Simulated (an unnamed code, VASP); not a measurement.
# MgSi2N in VASP and in the unnamed code

The input INCAR:

```
PREC = Accurate
ENCUT = 840
EDIFF = 1E-7
ISMEAR = 0
SIGMA = 0.1
LREAL = F
LASPH = T
NELM = 120
ALGO = Normal
ISIF = 3
LWAVE = F
LCHARG = F
GGA = PE
IBRION = 2
NSW = 90
EDIFFG = -0.04
GGA_COMPAT = F
NELMIN = 4
```

KPOINTS

```
Automatic mesh
0
Gamma
  6 6 6
```

File POSCAR:

```
MgSi2N
1.0
    2.1352834800      1.2328064900      3.8693127000
   -2.1352834800      1.2328064900      3.8693127000
    0.0000000000     -2.4656129900      3.8693127000
Mg Si N
1 2 1
Direct
    0.5000000000      0.5000000000      0.5000000000
    0.3310909800      0.3310909800      0.3310909800
    0.6689090200      0.6689090200      0.6689090200
    0.0000000000      0.0000000000      0.0000000000
```

Input for the unnamed code:

```yaml
crystal:
  lattice:
    - [2.13528348, 1.23280649, 3.8693127]
    - [-2.13528348, 1.23280649, 3.8693127]
    - [0.0, -2.46561299, 3.8693127]
  atoms:
    - { symbol: Mg, position: [0.5, 0.5, 0.5] }
    - { symbol: Si, position: [0.33109098, 0.33109098, 0.33109098] }
    - { symbol: Si, position: [0.66890902, 0.66890902, 0.66890902] }
    - { symbol: "N", position: [0.0, 0.0, 0.0] }
basis:
  ecutwfc: 420
kpoints:
  mp_grid: { grid: [6, 6, 6] }
hamiltonian:
  xc: pbe
scf:
  occupations: { method: gaussian, width: 0.1 }
  lower_state_search: "off"
output:
  forces: true
  stress: true
  eigenvalues: true
relax:
  adjacent_minimum: "off"
  f_tol: 0.04
  max_steps: 70
  cell: { stress_tol: 0.4 }
```

Alike in both runs: task relaxation of cell and atoms; functional PBE; k mesh 6 × 6 × 6; occupations gaussian, width 0.1 eV; no spin polarisation.

```csv
,VASP,unnamed code
version,VASP 6.6.1,unnamed code
potentials or method,"VASP PAW PBE potentials, release 64 (Mg_sv, Si, N)","scalar-relativistic, plane waves, PAW"
plane-wave cutoff (eV),840,420
valence electrons in the cell,23,23
```

The unnamed code gave:

```
gap on the k mesh at the Fermi level, each at its own relaxed structure (eV)  : none
relaxed volume (Å³/atom)                                                      : 12.88
relaxed length of the cell vector where the two differ most in proportion (Å) : 7.619
```

Problem. Which values does VASP return?

Solution. gap on the k mesh at the Fermi level, each at its own relaxed structure (eV): none; relaxed volume (Å³/atom): 15.10; relaxed length of the cell vector where the two differ most in proportion (Å): 5.756.

A gap of «none» marks a metal or a gap that the smearing closes. One of these differences is far larger than is usual between the two programs; its cause wasn't traced.

Time and hardware:

- unnamed code: 134 s of wall time on 1 thread of an AMD EPYC (Zen 3), started by `dft run input.yaml --threads 1 --pin off --max-ram 2560MiB --backend cpu --events-out ev --progress --plain --runs-dir out`.

Each run was timed once on a shared host, so it is rough. The unnamed code's time covers its whole relaxation, of 36 steps. The unnamed code was a development build.
